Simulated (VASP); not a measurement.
# LiP2 (P6_422) in VASP: relaxation of cell and atoms with PBE

Aim: the relaxation of cell and atoms of LiP2 with PBE.

All numbers are computed with VASP 6.6.1; they aren't measurements. Logs are shortened: lines on timing, memory, paths and dates and some standing lists are left out, and cuts for length are marked.

**1. The cell of the first run**

It takes space group P6_422 (No. 181, hexagonal). Conventional cell: a = 4.733 Å, b = 4.733 Å, c = 7.813 Å, α = 90.00°, β = 90.00°, γ = 120.00°. Li (site symmetry 222) has 2 Li at 2.60 Å and 8 P at 2.61 to 2.80 Å within 3.4 Å. Within 2.9 Å of P (site symmetry 2) lie 3 P at 2.21 to 2.40 Å and 4 Li at 2.61 to 2.80 Å.

**2. Relaxation of cell and atoms, PBE**

INCAR reads:

```
SYSTEM = LiP2
PREC = Accurate ; ENCUT = 600
EDIFF = 1E-6 ; ISMEAR = 0
SIGMA = 0.1 ; LREAL = .False.
LASPH = .True. ; NELM = 80
ALGO = Normal ; ISIF = 3
LWAVE = .False. ; LCHARG = .False.
GGA = PE ; IBRION = 2
NSW = 100 ; EDIFFG = -0.01
```

KPOINTS reads:

```
Automatic mesh
0
Gamma
  12 12 6
  0 0 0
```

POSCAR reads:

```
LiP2
1.0
    4.7334026559      0.0000000000      0.0000000000
   -2.3667013280      4.0992469464      0.0000000000
    0.0000000000      0.0000000000      7.8132259691
Li P
3 6
Direct
    0.0000000000      0.0000000000      0.0000000000
    0.0000000000      0.0000000000      0.3333333333
    0.0000000000      0.0000000000      0.6666666667
    0.5000000000      0.5000000000      0.8079235994
    0.5000000000      0.0000000000      0.1412569327
    0.0000000000      0.5000000000      0.4745902661
    0.5000000000      0.5000000000      0.5254097339
    0.0000000000      0.5000000000      0.1920764006
    0.5000000000      0.0000000000      0.8587430673
```

Potentials or basis: VASP PAW PBE potentials, release 64 (Li_sv, P).

On the command line:

```bash
cat potpaw_PBE.64/Li_sv/POTCAR potpaw_PBE.64/P/POTCAR > POTCAR
mpirun -np 1 vasp_std > vasp.out
```

OUTCAR:

```text
SYSTEM = LiP2
   PREC = Accurate
   ENCUT = 600
   EDIFF = 1E-6
   ISMEAR = 0
   LREAL = .False.
   LASPH = .True.
   NELM = 80
   ISIF = 3
   GGA = PE
   IBRION = 2
   NSW = 100
   EDIFFG = -0.01

 ion  position               nearest neighbor table
   1  0.000  0.000  0.000-   5 2.61   9 2.61   5 2.61   9 2.61
   2  0.000  0.000  0.333-   8 2.61   8 2.61   6 2.61   6 2.61
   3  0.000  0.000  0.667-   4 2.61   4 2.61   7 2.61   7 2.61
   4  0.500  0.500  0.808-   7 2.21   9 2.40   9 2.40   3 2.61   3 2.61
   5  0.500  0.000  0.141-   9 2.21   8 2.40   8 2.40   1 2.61   1 2.61
   6  0.000  0.500  0.475-   8 2.21   7 2.40   7 2.40   2 2.61   2 2.61
   7  0.500  0.500  0.525-   4 2.21   6 2.40   6 2.40   3 2.61   3 2.61
   8  0.000  0.500  0.192-   6 2.21   5 2.40   5 2.40   2 2.61   2 2.61
   9  0.500  0.000  0.859-   5 2.21   4 2.40   4 2.40   1 2.61   1 2.61

  LATTYP: Found a hexagonal cell.
 ALAT       =     4.7334026559
 C/A-ratio  =     1.6506573679

  Lattice vectors:

 A1 = (   4.7334026559,   0.0000000000,   0.0000000000)
 A2 = (  -2.3667013280,   4.0992469464,   0.0000000000)
 A3 = (   0.0000000000,   0.0000000000,   7.8132259691)

Analysis of symmetry for initial positions (statically):
=====================================================================
 Subroutine PRICEL returns:
 Original cell was already a primitive cell.

 Routine SETGRP: Setting up the symmetry group for a
 hexagonal supercell.

 Subroutine GETGRP returns: Found 12 space group operations
 (whereof  4 operations were pure point group operations)
 out of a pool of 24 trial point group operations.

The static configuration has the point symmetry D_2 .
 The point group associated with its full space group is D_6 .

Analysis of symmetry for dynamics (positions and initial velocities):
=====================================================================
 Subroutine PRICEL returns:
 Original cell was already a primitive cell.

 Routine SETGRP: Setting up the symmetry group for a
 hexagonal supercell.

 Subroutine GETGRP returns: Found 12 space group operations
 (whereof  4 operations were pure point group operations)
 out of a pool of 24 trial point group operations.

The dynamic configuration has the point symmetry D_2 .
 The point group associated with its full space group is D_6 .

 Subroutine INISYM returns: Found 12 space group operations
 (whereof  4 operations are pure point group operations),
 and found     1 'primitive' translations

----------------------------------------------------------------------------------------

                                     Primitive cell

  volume of cell :     151.6030

  direct lattice vectors                    reciprocal lattice vectors
     4.733402656  0.000000000  0.000000000     0.211264512  0.121973623  0.000000000
    -2.366701328  4.099246946  0.000000000     0.000000000  0.243947245  0.000000000
     0.000000000  0.000000000  7.813225969     0.000000000  0.000000000  0.127988107

  length of vectors
     4.733402656  4.733402656  7.813225969     0.243947245  0.243947245  0.127988107

  position of ions in fractional coordinates (direct lattice)
     0.000000000  0.000000000  0.000000000
     0.000000000  0.000000000  0.333333333
     0.000000000  0.000000000  0.666666667
     0.500000000  0.500000000  0.807923599
     0.500000000  0.000000000  0.141256933
     0.000000000  0.500000000  0.474590266
     0.500000000  0.500000000  0.525409734
     0.000000000  0.500000000  0.192076401
     0.500000000  0.000000000  0.858743067

  ion indices of the primitive-cell ions
   primitive index   ion index
                 1           1
                 2           2
                 3           3
                 4           4
                 5           5
                 6           6
                 7           7
                 8           8
                 9           9

----------------------------------------------------------------------------------------

 KPOINTS: Automatic mesh

Automatic generation of k-mesh.
 Grid dimensions read from file:
 generate k-points for:   12   12    6

 Generating k-lattice:

  Cartesian coordinates                     Fractional coordinates (reciprocal lattice)
     0.017605376  0.010164469  0.000000000     0.083333333  0.000000000  0.000000000
     0.000000000  0.020328937  0.000000000     0.000000000  0.083333333  0.000000000
     0.000000000  0.000000000  0.021331351     0.000000000  0.000000000  0.166666667

  Length of vectors
     0.020328937  0.020328937  0.021331351

  Shift w.r.t. Gamma in fractional coordinates (k-lattice)
     0.000000000  0.000000000  0.000000000

 Subroutine IBZKPT returns following result:
 ===========================================

 Found     76 irreducible k-points:

 Following reciprocal coordinates:
            Coordinates               Weight
  0.000000  0.000000  0.000000      1.000000
  0.083333  0.000000  0.000000      6.000000
  0.166667  0.000000  0.000000      6.000000
  0.250000  0.000000  0.000000      6.000000
  0.333333  0.000000  0.000000      6.000000
  0.416667  0.000000  0.000000      6.000000
[... 16 lines left out ...]
  0.250000  0.000000  0.166667     12.000000
  0.333333  0.000000  0.166667     12.000000
 [... further k-points ...]
   k-points           NKPTS =     76   k-points in BZ     NKDIM =     76   number of bands    NBANDS=     24
   number of dos      NEDOS =    301   number of ions     NIONS =      9
   total plane-waves  NPLWV = 102400
   dimension x,y,z NGX =    40 NGY =   40 NGZ =   64
   dimension x,y,z NGXF=    80 NGYF=   80 NGZF=  128
   ions per type =               3   6
   NGX,Y,Z   is equivalent  to a cutoff of  14.05, 14.05, 13.62 a.u.
   NGXF,Y,Z  is equivalent  to a cutoff of  28.10, 28.10, 27.24 a.u.
 SYSTEM =  LiP2
   PREC   = accura    normal or accurate (medium, high low for compatibility)
   ISTART =      0    job   : 0-new  1-cont  2-samecut
   ICHARG =      2    charge: 1-file 2-atom 10-const
   ISPIN  =      1    spin polarized calculation?
   LNONCOLLINEAR =      F non collinear calculations
   LSORBIT =      F    spin-orbit coupling
   LASPH  =      T    aspherical Exc in radial PAW
   ENCUT  =  600.0 eV  44.10 Ry    6.64 a.u.   9.45  9.45 15.60*2*pi/ulx,y,z
   NELM   =     80;   NELMIN=  2; NELMDL= -5     # of ELM steps
   EDIFF  = 0.1E-05   stopping-criterion for ELM
   LREAL  =      F    real-space projection
   EDIFFG = -.1E-01   stopping-criterion for IOM
   NSW    =    100    number of steps for IOM
   IBRION =      2    ionic relax: 0-MD 1-quasi-New 2-CG
   NFREE  =      1    steps in history (QN), initial steepest desc. (CG)
   ISIF   =      3    stress and relaxation
   ISYM   =      2    0-nonsym 1-usesym 2-fastsym
   POTIM  = 0.5000    time-step for ionic-motion
   TEBEG  =    0.0;   TEEND  =   0.0 temperature during run
   PSTRESS=    0.0 pullay stress
   NELECT =      39.0000    total number of electrons
   NUPDOWN=      -1.0000    fix difference up-down
   EMIN   =  10.00;   EMAX   =-10.00  energy-range for DOS
   EFERMI =   0.00;   METHOD = LEGACY
   ISMEAR =     0;   SIGMA  =   0.10  broadening in eV -4-tet -1-fermi 0-gaus
   EFERMI_NEDOS =   21; number of points for ismear=-14 and -15
   IALGO  =     38    algorithm
   IMIX   =      4    mixing-type and parameters
     AMIX     =   0.40;   BMIX     =  1.00
     AMIX_MAG =   1.60;   BMIX_MAG =  1.00
  volume/ion in A,a.u.               =      16.84       113.67
  Fermi-wavevector in a.u.,A,eV,Ry     =   1.041183  1.967551 14.749559  1.084062
  Thomas-Fermi vector in A             =   2.175792
   LORBIT       =      0    0 simple, 1 ext, 2 COOP (PROOUT), +10 PAW based schemes
   GGA     = PE    functional components
   LHFCALC =     F    Hartree Fock is set to
   AEXX    =    0.0000 exact exchange contribution
   IVDW    =     0    specifies the selected vdW correction
   LEPSILON=     F    determine dielectric tensor
   LRPA    =     F    only Hartree local field effects (RPA)
 conjugate gradient relaxation of ions
 non-spin polarized calculation
 Gauss-broadening in eV      SIGMA  =   0.10
  energy-cutoff  :      600.00
  volume of cell :      151.60
 maximum number of plane-waves:      5119
 NGX is ok and might be reduce to    40

--------------------------------------- Ionic step        1  -------------------------------------------

 number of electron      38.9999990 magnetization

 Free energy of the ion-electron system (eV)
  ---------------------------------------------------
  ext. energy  EPLUGINS =         0.00000000
  ---------------------------------------------------
  free energy    TOTEN  =       -39.64306143 eV

  energy without entropy =      -39.63055280  energy(sigma->0) =      -39.63680712

------------------------ aborting loop because EDIFF is reached ----------------------------------------

  FORCE on cell =-STRESS in cart. coord.  units (eV):
  Direction    XX          YY          ZZ          XY          YZ          ZX
  --------------------------------------------------------------------------------------
  -------------------------------------------------------------------------------------
  Total        0.2931601      0.2931601     -0.9422943     -0.0000000      0.0000000      0.0000000
  in kB        3.0981864      3.0981864     -9.9583925     -0.0000000      0.0000000      0.0000000
  external PRESSURE =      -1.2540066 kB  Pullay stress =       0.0000000 kB
[... 200 lines left out ...]
  energy  without entropy=      -39.6373190523  energy(sigma->0) =      -39.64336427

--------------------------------------- Ionic step        6  -------------------------------------------

 number of electron      38.9999988 magnetization

 Free energy of the ion-electron system (eV)
  ---------------------------------------------------
  ext. energy  EPLUGINS =         0.00000000
  ---------------------------------------------------
  free energy    TOTEN  =       -39.64968016 eV

  energy without entropy =      -39.63742285  energy(sigma->0) =      -39.64355150

 E-fermi :   5.0877     XC(G=0):  -9.4028

 val. band max:        5.0612252199   @ k =   0.3333   0.0833   0.1667
 cond. band min:       5.0964490739   @ k =   0.4167   0.1667   0.5000
 fundamental gap:      0.0352238540
 Fermi energy:         5.0876771927

 k-point     1 :       0.0000    0.0000    0.0000
  band No.  band energies     occupation
      1     -41.1633      2.00000
      2     -41.1379      2.00000
      3     -41.1379      2.00000
      4      -9.0411      2.00000
      5      -7.2896      2.00000
      6      -7.2896      2.00000
[... 637 lines left out ...]
     23       7.9374      0.00000
     24       8.0717      0.00000

 [... further k-points ...]

------------------------ aborting loop because EDIFF is reached ----------------------------------------

  FORCE on cell =-STRESS in cart. coord.  units (eV):
  Direction    XX          YY          ZZ          XY          YZ          ZX
  --------------------------------------------------------------------------------------
  -------------------------------------------------------------------------------------
  Total       -0.0771447     -0.0771447      0.0617719      0.0000000      0.0000000     -0.0000000
  in kB       -0.8106111     -0.8106111      0.6490783      0.0000000      0.0000000     -0.0000000
  external PRESSURE =      -0.3240480 kB  Pullay stress =       0.0000000 kB
[... 24 lines left out ...]
  FREE ENERGIE OF THE ION-ELECTRON SYSTEM (eV)
  ---------------------------------------------------
  free  energy   TOTEN  =       -39.6496801570 eV

  energy  without entropy=      -39.6374228487  energy(sigma->0) =      -39.64355150

 reached required accuracy - stopping structural energy minimisation
```

Run time: 21 min. Hardware: 1 thread of Intel Xeon 6975P-C, shared host; peak memory 0.49 GiB.

What came out:

| Property | Result |
| --- | --- |
| Free energy | -39.6497 eV |
| Relaxed volume | 16.94 Å³/atom |
| Relaxed cell | a = 4.746 Å, b = 4.746 Å, c = 7.815 Å, α = 90.00°, β = 90.00°, γ = 120.00° |
| Space group after relaxing (to 0.1 Å) | P6_422 (No. 181) |
| Energy gained by relaxing | 0.7 meV/atom |
| Ionic steps | 6 |
| Pressure after relaxing | 0.0 GPa |
| Largest force after relaxing | 0.010 eV/Å |
| Band gap on the k mesh | zero (an odd number of electrons rules out a gap without spin polarisation) |

Forces on the atoms (eV/Å):
```
Li   0.000  0.000  0.000
Li   0.000  0.000  0.000
Li   0.000  0.000  0.000
P    0.000  0.000 -0.010
P    0.000  0.000 -0.010
P    0.000  0.000 -0.010
P    0.000  0.000  0.010
P    0.000  0.000  0.010
P    0.000  0.000  0.010
```

Stress tensor (GPa, compression positive):
```
-0.08  0.00  0.00
 0.00 -0.08  0.00
 0.00  0.00  0.06
```

The path:
| step | energy change (eV) | largest force (eV/Å) | pressure (GPa) | volume (Å³) |
| --- | --- | --- | --- | --- |
| 1 | 0.0000 | 0.1888 | -0.13 | 151.60 |
| 2 | -0.0039 | 0.0736 | 0.45 | 151.31 |
| 3 | -0.0054 | 0.0188 | 0.25 | 151.41 |
| 4 | -0.0061 | 0.0176 | 0.10 | 151.92 |
| 5 | -0.0063 | 0.0166 | -0.05 | 152.44 |
| 6 | -0.0066 | 0.0097 | -0.03 | 152.48 |

Final structure:
```
Li P
1.0
     4.74642    0.00000    0.00000
    -2.37321    4.11052    0.00000
     0.00000    0.00000    7.81522
Li P
3 6
Direct
  0.00000 0.00000 0.00000
  0.00000 0.00000 0.33333
  0.00000 0.00000 0.66667
  0.50000 0.50000 0.80662
  0.50000 0.00000 0.13995
  0.00000 0.50000 0.47328
  0.50000 0.50000 0.52672
  0.00000 0.50000 0.19338
  0.50000 0.00000 0.86005
```

Caveat: the cutoff is under 1.25 times the usual one of these potentials, so pressure, stress and relaxed cells hold a basis-set (Pulay) error; an odd number of electrons without spin polarisation forces a metal; a magnetic or distorted state may lie lower.

The gap in the log of VASP goes by the Fermi energy; the results here count the filled bands.